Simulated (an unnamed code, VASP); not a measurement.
One calculation of CsTl, two programs

```xyz
2
Lattice="4.5903 0.0000 0.0000 0.0000 4.5903 0.0000 0.0000 0.0000 4.7997" Properties=species:S:1:pos:R:3 pbc="T T T"
Cs    2.2951    2.2951    2.3999
Tl    0.0000    0.0000    0.0000
```

Alike in both runs: functional PBE; k mesh 12 × 12 × 12; occupations gaussian, width 0.1 eV; no spin polarisation.

The unnamed code relaxed the structure, and its values are those at the end. VASP's run is a single point on that final structure, the one shown.

|  | VASP | unnamed code |
| --- | --- | --- |
| version | VASP 6.6.1 | unnamed code |
| potentials or method | VASP PAW PBE potentials, release 64 (Cs_sv, Tl_d) | scalar-relativistic, plane waves, PAW |
| plane-wave cutoff (eV) | 520 | 420 |
| valence electrons in the cell | 22 | 22 |

|  | VASP | unnamed code | unnamed code less VASP |
| --- | --- | --- | --- |
| gap on the k mesh at the Fermi level (eV) | none | none | - |
| pressure (GPa) | 0.0 | 0.0 | +0.01 |

A gap of «none» marks a metal or a gap that the smearing closes.

Neither program's run includes spin-orbit coupling.

Time and hardware:

- unnamed code: 40 s of wall time on 1 thread of an Arm Neoverse V1, started by `dft run input.yaml --threads 1 --pin off --max-ram 2560MiB --backend cpu --events-out ev --progress --plain --runs-dir out`.

Each time is that of a single run on a host shared with other jobs, which can slow it. The unnamed code's time covers its whole relaxation, of 2 steps. The unnamed code was a development build. These times show the scale of the cost.
